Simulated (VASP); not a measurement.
Set up this calculation in VASP 6.6.1, as the native input.

```yaml
Task: electric field gradients
Functional: PBE
Potentials_or_basis: VASP PAW PBE potentials, release 64 (Pd)
Cutoff: 400 eV
k_mesh: 13 × 13 × 13
Occupations: fermi-dirac, width 0.03 eV
Spin: no spin polarisation
Dipole_correction: no
Further_INCAR_settings: ALGO = Normal; EDIFF = 1e-08; NBANDS = 11
```

The structure of Pd lies in POSCAR:

```
Pd
1.0
    2.6394352766      0.0000000000      0.0000000000
    0.0000000000      2.6394352766      0.0000000000
    0.0000000000      0.0000000000      2.5606494632
Pd
1
Direct
    0.0000000000      0.0000000000      0.0000000000
```

This cell differs from its parent crystal: z stretched by -2 % at fixed volume.

These files were run (other wordings do the same):

INCAR

```
PREC = Accurate ; ENCUT = 400
EDIFF = 1E-8 ; ISMEAR = -1
SIGMA = 0.03 ; LREAL = False
LASPH = True ; NELM = 120
ALGO = Normal ; ISIF = 2
LWAVE = False ; LCHARG = False
GGA = PE ; LEFG = True
NBANDS = 11 ; GGA_COMPAT = False
```

KPOINTS

```
Automatic mesh
0
Gamma
  13 13 13
```

Potentials or basis: VASP PAW PBE potentials, release 64 (Pd).

Run with:

```console
$ cat potpaw_PBE.64/Pd/POTCAR > POTCAR
$ mpirun -np 1 vasp_std > vasp.out
```

It gave:

```yaml
Pressure: -0.4 GPa
Band_gap_on_the_k_mesh: zero (bands 5 and 6 overlap by 1.79 eV)
Largest_electric_field_gradient_by_atom: Pd +6.3 V/Å²
```

Caveat: the stress differs along the axes, from -3 to 5 GPa; without QUAD_EFG the Cq values of the log hold for a quadrupole moment of 1 mb, not for the nuclei.

It took 22 s on 1 thread of Intel Xeon 8481C, with other jobs on the host, peak memory 0.14 GiB.
